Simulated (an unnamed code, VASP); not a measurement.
**Two plane-wave programs on SrCl2**

```
Sr Cl
1.0
     3.48550   -3.48550    0.00000
     3.48550    0.00000   -3.48550
     6.88440    6.88440    6.88440
Sr Cl
3 6
Direct
  0.66667 0.66667 0.16878
  0.00000 0.00000 0.84383
  0.33333 0.33333 0.50631
  0.66667 0.66667 0.42193
  0.00000 0.00000 0.08440
  0.33333 0.33333 0.75945
  0.66667 0.66667 0.92821
  0.00000 0.00000 0.59069
  0.33333 0.33333 0.25316
```

Alike in both runs: task single point; functional LDA; k mesh 5 × 5 × 2; occupations gaussian, width 0.05 eV; no spin polarisation.

|  | VASP | unnamed code |
| --- | --- | --- |
| version | VASP 6.6.1 | unnamed code |
| potentials or method | VASP PAW LDA potentials, release 64 (Sr_sv, Cl) | scalar-relativistic, plane waves, PAW |
| plane-wave cutoff (eV) | 520 | 420 |
| valence electrons in the cell | 72 | 72 |

VASP gave:

| Quantity | Value |
| --- | --- |
| gap on the k mesh at the Fermi level (eV) | 5.02 |
| least direct gap on the mesh (eV) | 5.29 |
| pressure (GPa) | -2.1 |
| traceless stress, the component that is largest in VASP (GPa) | 0.26 |
| rms of the force components (eV/Å) | 0.103 |

**Question.** What did the unnamed code give for the same quantities?

**Answer.** gap on the k mesh at the Fermi level (eV): 5.01; least direct gap on the mesh (eV): 5.28; pressure (GPa): -2.3; traceless stress, the component that is largest in VASP (GPa): 0.25; rms of the force components (eV/Å): 0.099.

LDA's correlation is that of Perdew and Zunger in VASP and of Perdew and Wang (1992) in the unnamed code. Atom by atom the forces differ by 0.003 eV/Å (rms over components).

Run times:

- unnamed code: 10 s of wall time on 2 threads (processor not recorded), started by `dft run input.yaml --threads 2 --pin off --max-ram 2560MiB --backend cpu --events-out ev --progress --plain --runs-dir out`.

Each run was timed once on a shared host, so it is rough. A time includes anything else that the run computed. The unnamed code was a development build.
